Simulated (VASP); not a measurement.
# WSeS in VASP: single point with PBEsol+D4

Aim: the single point of WSeS with PBEsol+D4.

All numbers are computed with VASP 6.6.1; they aren't measurements. Logs are shortened: lines on timing, memory, paths and dates and some standing lists are left out, and cuts for length are marked.

## 1. The cell of the first run

The cell holds a slab with vacuum, 3 atoms: a = 3.220 Å, b = 3.220 Å, c = 24.760 Å, α = 90.00°, β = 90.00°, γ = 120.00°.

## 2. Single point, PBEsol+D4

Contents of INCAR:

```
SYSTEM = WSeS
ALGO = Normal
DIPOL = 0.5 0.5 0.639
EDIFF = 1E-6
ENCUT = 400
GGA = PS
GGA_COMPAT = .False.
IDIPOL = 3
ISIF = 2
ISMEAR = 0
IVDW = 13
LASPH = .True.
LCHARG = .False.
LDIPOL = .True.
LREAL = .False.
LWAVE = .False.
NBANDS = 20
NELM = 120
NELMDL = -8
PREC = Accurate
SIGMA = 0.04
```

Contents of KPOINTS:

```
k-points
0
Gamma
  12 12 1
  0 0 0
```

Contents of POSCAR:

```
WSeS
1.0
    3.2196941281      0.0000000000      0.0000000000
   -1.6098470640      2.7883369073      0.0000000000
    0.0000000000      0.0000000000     24.7600000000
S W Se
1 1 1
Direct
    0.6666666667      0.3333333333      0.5750566473
    0.3333333333      0.6666666667      0.6366409905
    0.6666666667      0.3333333333      0.7052701496
```

Potentials or basis: VASP PAW PBE potentials, release 64 (S, W_sv, Se).

Run with:

```sh
$ cat potpaw_PBE.64/S/POTCAR potpaw_PBE.64/W_sv/POTCAR potpaw_PBE.64/Se/POTCAR > POTCAR
$ mpirun -np 1 vasp_std > vasp.out
```

OUTCAR:

```text
SYSTEM = WSeS
   EDIFF = 1E-6
   ENCUT = 400
   GGA = PS
   ISIF = 2
   ISMEAR = 0
   IVDW = 13
   LASPH = .True.
   LREAL = .False.
   NELM = 120
   NELMDL = -8
   PREC = Accurate

 ion  position               nearest neighbor table
   1  0.667  0.333  0.575-   2 2.40   2 2.40   2 2.40
   2  0.333  0.667  0.637-   1 2.40   1 2.40   1 2.40   3 2.52   3 2.52   3 2.52
   3  0.667  0.333  0.705-   2 2.52   2 2.52   2 2.52

  LATTYP: Found a hexagonal cell.
 ALAT       =     3.2196941281
 C/A-ratio  =     7.6901714930

  Lattice vectors:

 A1 = (   3.2196941281,   0.0000000000,   0.0000000000)
 A2 = (  -1.6098470640,   2.7883369073,   0.0000000000)
 A3 = (   0.0000000000,   0.0000000000,  24.7600000000)

Analysis of symmetry for initial positions (statically):
=====================================================================
 Subroutine PRICEL returns:
 Original cell was already a primitive cell.

 Routine SETGRP: Setting up the symmetry group for a
 hexagonal supercell.

 Subroutine GETGRP returns: Found  6 space group operations
 (whereof  6 operations were pure point group operations)
 out of a pool of 24 trial point group operations.

The static configuration has the point symmetry C_3v.

Analysis of symmetry for dynamics (positions and initial velocities):
=====================================================================
 Subroutine PRICEL returns:
 Original cell was already a primitive cell.

 Routine SETGRP: Setting up the symmetry group for a
 hexagonal supercell.

 Subroutine GETGRP returns: Found  6 space group operations
 (whereof  6 operations were pure point group operations)
 out of a pool of 24 trial point group operations.

The dynamic configuration has the point symmetry C_3v.

 Subroutine INISYM returns: Found  6 space group operations
 (whereof  6 operations are pure point group operations),
 and found     1 'primitive' translations

----------------------------------------------------------------------------------------

                                     Primitive cell

  volume of cell :     222.2852

  direct lattice vectors                    reciprocal lattice vectors
     3.219694128  0.000000000  0.000000000     0.310588509  0.179318360  0.000000000
    -1.609847064  2.788336907  0.000000000     0.000000000  0.358636719  0.000000000
     0.000000000  0.000000000 24.760000000     0.000000000  0.000000000  0.040387722

  length of vectors
     3.219694128  3.219694128 24.760000000     0.358636719  0.358636719  0.040387722

  position of ions in fractional coordinates (direct lattice)
     0.666666667  0.333333333  0.575056647
     0.333333333  0.666666667  0.636640990
     0.666666667  0.333333333  0.705270150

  ion indices of the primitive-cell ions
   primitive index   ion index
                 1           1
                 2           2
                 3           3

----------------------------------------------------------------------------------------

 KPOINTS: k-points

Automatic generation of k-mesh.
 Grid dimensions read from file:
 generate k-points for:   12   12    1

 Generating k-lattice:

  Cartesian coordinates                     Fractional coordinates (reciprocal lattice)
     0.025882376  0.014943197  0.000000000     0.083333333  0.000000000  0.000000000
     0.000000000  0.029886393  0.000000000     0.000000000  0.083333333  0.000000000
     0.000000000  0.000000000  0.040387722     0.000000000  0.000000000  1.000000000

  Length of vectors
     0.029886393  0.029886393  0.040387722

  Shift w.r.t. Gamma in fractional coordinates (k-lattice)
     0.000000000  0.000000000  0.000000000

 Subroutine IBZKPT returns following result:
 ===========================================

 Found     19 irreducible k-points:

 Following reciprocal coordinates:
            Coordinates               Weight
  0.000000  0.000000  0.000000      1.000000
  0.083333 -0.000000  0.000000      6.000000
  0.166667 -0.000000  0.000000      6.000000
  0.250000 -0.000000  0.000000      6.000000
  0.333333 -0.000000  0.000000      6.000000
  0.416667 -0.000000  0.000000      6.000000
[... 11 lines left out ...]
  0.333333  0.250000  0.000000     12.000000
  0.333333  0.333333  0.000000      2.000000
   k-points           NKPTS =     19   k-points in BZ     NKDIM =     19   number of bands    NBANDS=     20
   number of dos      NEDOS =    301   number of ions     NIONS =      3
   total plane-waves  NPLWV =  93312
   dimension x,y,z NGX =    24 NGY =   24 NGZ =  162
   dimension x,y,z NGXF=    48 NGYF=   48 NGZF=  324
   ions per type =               1   1   1
   NGX,Y,Z   is equivalent  to a cutoff of  12.39, 12.39, 10.88 a.u.
   NGXF,Y,Z  is equivalent  to a cutoff of  24.78, 24.78, 21.75 a.u.
 SYSTEM =  WSeS
   PREC   = accura    normal or accurate (medium, high low for compatibility)
   ISTART =      0    job   : 0-new  1-cont  2-samecut
   ICHARG =      2    charge: 1-file 2-atom 10-const
   ISPIN  =      1    spin polarized calculation?
   LNONCOLLINEAR =      F non collinear calculations
   LSORBIT =      F    spin-orbit coupling
   LASPH  =      T    aspherical Exc in radial PAW
   ENCUT  =  400.0 eV  29.40 Ry    5.42 a.u.   5.25  5.25 40.38*2*pi/ulx,y,z
   NELM   =    120;   NELMIN=  2; NELMDL= -8     # of ELM steps
   EDIFF  = 0.1E-05   stopping-criterion for ELM
   LREAL  =      F    real-space projection
   EDIFFG = 0.1E-04   stopping-criterion for IOM
   NSW    =      0    number of steps for IOM
   IBRION =     -1    ionic relax: 0-MD 1-quasi-New 2-CG
   NFREE  =      0    steps in history (QN), initial steepest desc. (CG)
   ISIF   =      2    stress and relaxation
   ISYM   =      2    0-nonsym 1-usesym 2-fastsym
   POTIM  = 0.5000    time-step for ionic-motion
   TEBEG  =    0.0;   TEEND  =   0.0 temperature during run
   PSTRESS=    0.0 pullay stress
   NELECT =      26.0000    total number of electrons
   NUPDOWN=      -1.0000    fix difference up-down
   EMIN   =  10.00;   EMAX   =-10.00  energy-range for DOS
   EFERMI =   0.00;   METHOD = LEGACY
   ISMEAR =     0;   SIGMA  =   0.04  broadening in eV -4-tet -1-fermi 0-gaus
   EFERMI_NEDOS =   21; number of points for ismear=-14 and -15
   IALGO  =     38    algorithm
   IMIX   =      4    mixing-type and parameters
     AMIX     =   0.40;   BMIX     =  1.00
     AMIX_MAG =   1.60;   BMIX_MAG =  1.00
  volume/ion in A,a.u.               =      74.10       500.02
  Fermi-wavevector in a.u.,A,eV,Ry     =   0.800625  1.512962  8.721338  0.641000
  Thomas-Fermi vector in A             =   1.907956
   LORBIT       =      0    0 simple, 1 ext, 2 COOP (PROOUT), +10 PAW based schemes
   GGA     = PS    functional components
   LHFCALC =     F    Hartree Fock is set to
   AEXX    =    0.0000 exact exchange contribution
   IVDW    =    13    specifies the selected vdW correction
   LEPSILON=     F    determine dielectric tensor
   LRPA    =     F    only Hartree local field effects (RPA)
 non-spin polarized calculation
 Gauss-broadening in eV      SIGMA  =   0.04
  energy-cutoff  :      400.00
  volume of cell :      222.29
 maximum number of plane-waves:      4061
 NGX is ok and might be reduce to    24
   NGX = 11   NGY = 11   NGZ = 81

 dipolmoment           0.000000      0.000000      0.000020 electrons x Angstroem

 number of electron      26.0000006 magnetization

 dipolmoment           0.000000      0.000000     -0.033503 electrons x Angstroem

 Free energy of the ion-electron system (eV)
  ---------------------------------------------------
  ext. energy  EPLUGINS =         0.00000000
  ---------------------------------------------------
  free energy    TOTEN  =       -24.21141197 eV

  energy without entropy =      -24.21141197  energy(sigma->0) =      -24.21141197

 E-fermi :  -2.1631     XC(G=0):  -3.2068

 val. band max:       -2.4729419036   @ k =   0.3333   0.3333   0.0000
 cond. band min:      -0.7042037679   @ k =   0.3333   0.3333   0.0000
 fundamental gap:      1.7687381357
 Fermi energy:        -2.1631200149

 k-point     1 :       0.0000    0.0000    0.0000
  band No.  band energies     occupation
      1     -76.3737      2.00000
      2     -40.6391      2.00000
      3     -40.4788      2.00000
      4     -40.4788      2.00000
      5     -17.3624      2.00000
      6     -15.7777      2.00000
[... 12 lines left out ...]
     19       2.7742      0.00000
     20       3.0154      0.00000

 k-point     2 :       0.0833   -0.0000    0.0000
  band No.  band energies     occupation
      1     -76.3728      2.00000
      2     -40.6353      2.00000
      3     -40.4992      2.00000
      4     -40.4836      2.00000
      5     -17.2496      2.00000
      6     -15.7280      2.00000
[... 12 lines left out ...]
     19       3.0625      0.00000
     20       3.1547      0.00000

 k-point     3 :       0.1667   -0.0000    0.0000
  band No.  band energies     occupation
      1     -76.3701      2.00000
      2     -40.6250      2.00000
      3     -40.5546      2.00000
      4     -40.4965      2.00000
      5     -16.9269      2.00000
      6     -15.5866      2.00000
[... 12 lines left out ...]
     19       3.5291      0.00000
     20       3.5763      0.00000

 k-point     4 :       0.2500   -0.0000    0.0000
  band No.  band energies     occupation
      1     -76.3666      2.00000
      2     -40.6293      2.00000
      3     -40.6108      2.00000
      4     -40.5141      2.00000
      5     -16.4421      2.00000
      6     -15.3783      2.00000
[... 314 lines left out ...]
 k-point    18 :       0.3333    0.2500    0.0000
  band No.  band energies     occupation
      1     -76.3581      2.00000
      2     -40.7248      2.00000
      3     -40.6352      2.00000
      4     -40.5773      2.00000
      5     -14.9872      2.00000
      6     -14.7515      2.00000
[... 12 lines left out ...]
     19       5.0453      0.00000
     20       6.4075      0.00000

 k-point    19 :       0.3333    0.3333    0.0000
  band No.  band energies     occupation
      1     -76.3576      2.00000
      2     -40.7017      2.00000
      3     -40.6708      2.00000
      4     -40.5754      2.00000
      5     -14.8932      2.00000
      6     -14.7023      2.00000
[... 12 lines left out ...]
     19       4.3903      0.00000
     20       6.7056      0.00000

------------------------ aborting loop because EDIFF is reached ----------------------------------------

 vacuum level on the upper side and lower side of the slab       (xc-potential included)        -0.342         0.319

  DFT-D4 for vdW energy calculation

  Edisp (eV):   -0.54569

  FORCE on cell =-STRESS in cart. coord.  units (eV):
  Direction    XX          YY          ZZ          XY          YZ          ZX
  --------------------------------------------------------------------------------------
  -------------------------------------------------------------------------------------
  Total      -0.77776    -0.77776     0.15769    -0.00000     0.00000    -0.00000
  in kB      -5.60592    -5.60592     1.13657    -0.00000     0.00000    -0.00000
  external pressure =       -3.36 kB  Pullay stress =        0.00 kB

 VOLUME and BASIS-vectors are now :
 -----------------------------------------------------------------------------
  energy-cutoff  :      400.00
  volume of cell :      222.29
      direct lattice vectors                 reciprocal lattice vectors
     3.219694128  0.000000000  0.000000000     0.310588509  0.179318360  0.000000000
    -1.609847064  2.788336907  0.000000000     0.000000000  0.358636719  0.000000000
     0.000000000  0.000000000 24.760000000     0.000000000  0.000000000  0.040387722

 POSITION                                       TOTAL-FORCE (eV/Angst)
 -----------------------------------------------------------------------------------
      1.60985      0.92945     14.23840         0.000000      0.000000     -0.050677
     -0.00000      1.85889     15.76323        -0.000000      0.000000     -0.008683
      1.60985      0.92945     17.46249         0.000000      0.000000      0.059359
 -----------------------------------------------------------------------------------
    total drift:                                0.000000      0.000000     -0.000368

  FREE ENERGIE OF THE ION-ELECTRON SYSTEM (eV)
  ---------------------------------------------------
  free  energy   TOTEN  =       -24.7571048952 eV

  energy  without entropy=      -24.7571048952  energy(sigma->0) =      -24.75710490

 vacuum level on the upper side and lower side of the slab         2.597         3.290
```

Wall time 1.7 min (1 thread of Intel Xeon Platinum 8259CL at 2.50GHz (Skylake/Cascade Lake), shared host); peak memory 0.32 GiB.

What came out:

```yaml
Free_energy: -24.7571 eV
Largest_force: 0.059 eV/Å
Band_gap_on_the_k_mesh: 1.77 eV
Dispersion_energy_per_atom: -0.182 eV
```

Forces on the atoms (eV/Å):
```
S    0.000  0.000 -0.051
W    0.000  0.000 -0.009
Se   0.000  0.000  0.059
```

Caveat: the PAW data sets were made with another functional, which shifts forces and pressure a little; spin-orbit coupling is left out, which moves the levels of the heavy elements.
